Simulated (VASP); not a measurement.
Write the native input for VASP 6.6.1 that does the following.

```
Task                   : single point
Functional             : PBE
Potentials or basis    : VASP PAW PBE potentials, release 64 (Sn_d, O)
Cutoff                 : 520 eV
k mesh                 : 6 × 6 × 8
Occupations            : gaussian, width 0.05 eV
Spin                   : no spin polarisation
Dipole correction      : no
Further INCAR settings : ALGO = Normal; EDIFF = 1e-06; NBANDS = 35
```

The structure of SnO2 lies in POSCAR:

```
SnO2
1.0
    4.7289933970      0.0000000000      0.0000000000
    0.0000000000      4.7290067813      0.0000000000
    0.0000000000      0.0000000000      3.3746096881
Sn O
2 4
Direct
    0.5000000000      0.5000000000      0.5000000000
    0.0000000000      0.0000000000      0.0000000000
    0.3138957232      0.3139536156      0.0000000000
    0.8138957232      0.1860463844      0.5000000000
    0.1861042768      0.8139536156      0.5000000000
    0.6861042768      0.6860463844      0.0000000000
```

This cell differs from its parent crystal: atoms shifted along a free coordinate, c/a of the conventional cell at fixed volume 0.7136.

These files were run (other wordings do the same):

INCAR

```
  PREC = Accurate
  ENCUT = 520
  EDIFF = 1E-6
  ISMEAR = 0
  SIGMA = 0.05
  LREAL = F
  LASPH = T
  NELM = 80
  ALGO = Normal
  ISIF = 2
  LWAVE = F
  LCHARG = F
  GGA = PE
  NBANDS = 35
```

KPOINTS

```
Automatic mesh
0
Gamma
  6 6 8
```

Potentials or basis: VASP PAW PBE potentials, release 64 (Sn_d, O).

Launch:

```bash
$ cat potpaw_PBE.64/Sn_d/POTCAR potpaw_PBE.64/O/POTCAR > POTCAR
$ mpirun -np 1 vasp_std > vasp.out
```

Results of the run:

* Pressure: -0.2 GPa
* Largest force: 0.954 eV/Å
* Band gap on the k mesh: 0.53 eV

Caveat: the stress differs along the axes, from -7 to 3 GPa; semilocal functionals underestimate gaps, and a narrow one can read as zero; spin-orbit coupling is left out, which moves the levels of the heavy elements.

Run time: 3.8 min on 1 thread of Oxide Virtual Turin-like Processor (shared host), peak memory 0.26 GiB.
